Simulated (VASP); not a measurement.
A run of VASP 6.6.1:

INCAR

```
SYSTEM = GaSb
ALGO = Normal ; DIPOL = 0.5 0.5 0.353
EDIFF = 1E-6 ; ENCUT = 400
GGA = PE ; GGA_COMPAT = .False.
IDIPOL = 3 ; ISIF = 2
ISMEAR = 0 ; IVDW = 12
LASPH = .True. ; LCHARG = .False.
LDIPOL = .True. ; LREAL = .False.
LWAVE = .False. ; NBANDS = 26
NELM = 120 ; NELMDL = -8
PREC = Accurate ; SIGMA = 0.05
```

KPOINTS

```
k-points
0
Gamma
  6 6 1
  0 0 0
```

The input POSCAR:

```
GaSb
1.0
    4.3491655765      0.0000000000      0.0000000000
   -2.1745827882      3.7664878745      0.0000000000
    0.0000000000      0.0000000000     18.9102903910
Ga Sb
2 2
Direct
    0.3333333333      0.6666666667      0.2813605254
    0.0000000000      1.1666666667      0.4674506495
    0.6666666667      0.3333333333      0.2379656741
    0.3333333333      0.8333333333      0.4259384950
```

Potentials or basis: VASP PAW PBE potentials, release 64 (Ga_d, Sb).

Launch:

```console
$ cat potpaw_PBE.64/Ga_d/POTCAR potpaw_PBE.64/Sb/POTCAR > POTCAR
$ mpirun -np 1 vasp_std > vasp.out
```

Hardware: 1 thread of Intel Xeon 8481C, on a shared host.

Task: Estimate the wall time of this run.

Result: Wall time 4.5 min on 1 thread of Intel Xeon 8481C (shared host), peak memory 0.36 GiB. Counts: scf iterations 25, k points 20.
